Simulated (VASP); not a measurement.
GdN: vibrations by perturbation theory with PBE

The system is GdN.

```
CELL_PARAMETERS angstrom
0.00000 2.49000 2.49000
2.49000 0.00000 2.49000
2.49000 2.49000 0.00000
ATOMIC_POSITIONS crystal
Gd 0.00000 0.00000 0.00000
N 0.50000 0.50000 0.50000
```

```yaml
Program: VASP 6.6.1
Task: vibrations by perturbation theory
Functional: PBE
Potentials_or_basis: VASP PAW PBE potentials, release 64 (Gd, N)
Cutoff: 600 eV
k_mesh: 4 × 4 × 4
Occupations: fermi-dirac, width 0.05 eV
Spin: collinear spin, ferromagnetic start
Starting_moments: "[7.0, 0.0] μB"
Dipole_correction: no
Further_INCAR_settings: ALGO = Normal; EDIFF = 1e-08; IBRION = 8; NSW = 1
```

```
Net moment                                            : 7.00 μB per cell
Site moments                                          : Gd +6.80; N -0.09 μB
Valence electrons inside the program's atomic spheres : Gd 15.23; N 3.63
Highest phonon frequency at Γ                         : 132 cm⁻¹
Most unstable mode                                    : 31i cm⁻¹
```

Phonon frequencies in cm⁻¹ (negative: imaginary):
```tsv
q point	frequencies
(0.000, 0.000, 0.000)	-31 -31 -31 132 132 132
```

Run time: 5.4 min on 1 thread of Intel Xeon 8481C, with other jobs on the host, peak memory 0.24 GiB.

Caveat: the k points lie up to 0.55 Å⁻¹ apart; some modes are imaginary; a cell with one magnetic atom can't hold antiferromagnetic order, which such compounds often take. The state reached can hang on the start; a lower one may exist.
